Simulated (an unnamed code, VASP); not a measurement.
One calculation of Al, two programs

```
Al
1.0
     0.00000    2.13665    1.81615
     2.13665    0.00000    1.81615
     2.13665    2.13665    0.00000
Al
1
Direct
  0.00000 0.00000 0.00000
```

Alike in both runs: task single point; functional r2SCAN; k mesh 22 × 22 × 22; occupations gaussian, width 0.15 eV; no spin polarisation.

|  | VASP | unnamed code |
| --- | --- | --- |
| version | VASP 6.6.1 | unnamed code |
| potentials or method | VASP PAW PBE potentials, release 64 (Al) | scalar-relativistic, plane waves, PAW |
| plane-wave cutoff (eV) | 520 | 500 |
| valence electrons in the cell | 3 | 3 |

|  | VASP | unnamed code | unnamed code less VASP |
| --- | --- | --- | --- |
| gap on the k mesh at the Fermi level (eV) | none | none | - |
| pressure (GPa) | -2.6 | -2.3 | +0.29 |
| traceless stress, the component that is largest in VASP (GPa) | 5.32 | 5.32 | +0.004 |

VASP's potentials were made for PBE, not for r2SCAN. A gap of «none» marks a metal or a gap that the smearing closes.

How long it took:

- unnamed code: 13 s of wall time on 1 thread of an AMD EPYC 7R43 (Zen 3), started by `dft run input.yaml --threads 1 --pin off --max-ram 2560MiB --backend cpu --events-out ev --progress --plain --runs-dir out`.

Each time is that of a single run on a shared host, so it is rough. A run may also have computed things that aren't shown. The unnamed code was a development build. These times show the scale of the cost.
